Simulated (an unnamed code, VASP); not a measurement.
# Two plane-wave programs on InGa

POSCAR

```
InGa
1.0
    0.0000000000      3.0212530000      3.0212530000
    3.0212530000      0.0000000000      3.0212530000
    3.0212530000      3.0212530000      0.0000000000
In Ga
1 1
Direct
    0.0000000000      0.0000000000      0.0000000000
    0.2500000000      0.2500000000      0.2500000000
```

INCAR.step1

```
ALGO = Normal
EDIFF = 1E-5
EDIFFG = -0.005
ENCUT = 550
GGA = PE
GGA_COMPAT = F
IBRION = 2
ISIF = 3
ISMEAR = -1
LASPH = T
LCHARG = F
LREAL = F
LWAVE = T
NELM = 120
NELMIN = 4
NSW = 100
PREC = Accurate
SIGMA = 0.1
```

The input INCAR.step2:

```
ALGO = Normal
EDIFF = 1E-7
EDIFFG = -0.01
ENCUT = 550
GGA_COMPAT = F
IBRION = 2
ISIF = 3
ISMEAR = -1
ISTART = 1
LASPH = T
LCHARG = F
LMIXTAU = T
LREAL = F
LWAVE = F
METAGGA = R2SCAN
NELM = 120
NELMIN = 4
NSW = 60
PREC = Accurate
SIGMA = 0.1
```

File KPOINTS:

```
k-points
0
Gamma
  5 5 5
```

Input for the unnamed code:

```yaml
crystal:
  lattice:
    - [0.0, 3.021253, 3.021253]
    - [3.021253, 0.0, 3.021253]
    - [3.021253, 3.021253, 0.0]
  atoms:
    - { symbol: In, position: [0.0, 0.0, 0.0] }
    - { symbol: Ga, position: [0.25, 0.25, 0.25] }
  symmetry: { tolerance: 0.0003 }
kpoints:
  mp_grid: { grid: [5, 5, 5], shift: [0, 0, 0] }
magnetization:
  spin_polarized: false
scf:
  occupations: { method: fermi_dirac }
  n_extra_bands: 16
hamiltonian:
  pseudopotentials: { kind: paw }
  xc: r2scan
basis:
  ecutwfc: 500
output:
  forces: true
  stress: true
  eigenvalues: true
relax:
  max_steps: 40
  cell: {}
```

Alike in both runs: task relaxation of cell and atoms; functional r2SCAN; k mesh 5 × 5 × 5; no spin polarisation.

|  | VASP | unnamed code |
| --- | --- | --- |
| version | VASP 6.6.1 | unnamed code |
| potentials or method | VASP PAW PBE potentials, release 64 (In_d, Ga_d), cutoff 550 eV | PAW plane waves |
| occupations | fermi-dirac, width 0.1 eV | fermi-dirac |
| valence electrons in the cell | 26 | 26 |

```tsv
	VASP	unnamed code	unnamed code less VASP
gap on the k mesh at the Fermi level, each at its own relaxed structure (eV)	none	none	-
relaxed volume (Å³/atom)	30.27	30.26	-0.010
relaxed length of the cell vector where the two differ most (Å)	4.408	4.407	-0.0005
```

VASP's potentials were made for PBE, not for r2SCAN. A gap of «none» marks a metal or a gap that the smearing closes.

The k mesh is coarse, so the values compare programs but aren't converged.

Run times:

|  | unnamed code | VASP |
| --- | --- | --- |
| wall time | 34 s | not given |
| run on | 1 thread | 1 core |
| processor | Arm Neoverse V1 | Intel Xeon 6975P-C (Granite Rapids) |
| launch command | `dft run input.yaml --threads 1 --pin off --max-ram 2560MiB --backend cpu --events-out ev --progress --plain --runs-dir out` | `mpirun -np 1 vasp_std > vasp.out` |

Each time is that of a single run on a shared host, so it is rough. The unnamed code's time covers its whole relaxation, of 6 steps. The unnamed code was a development build.
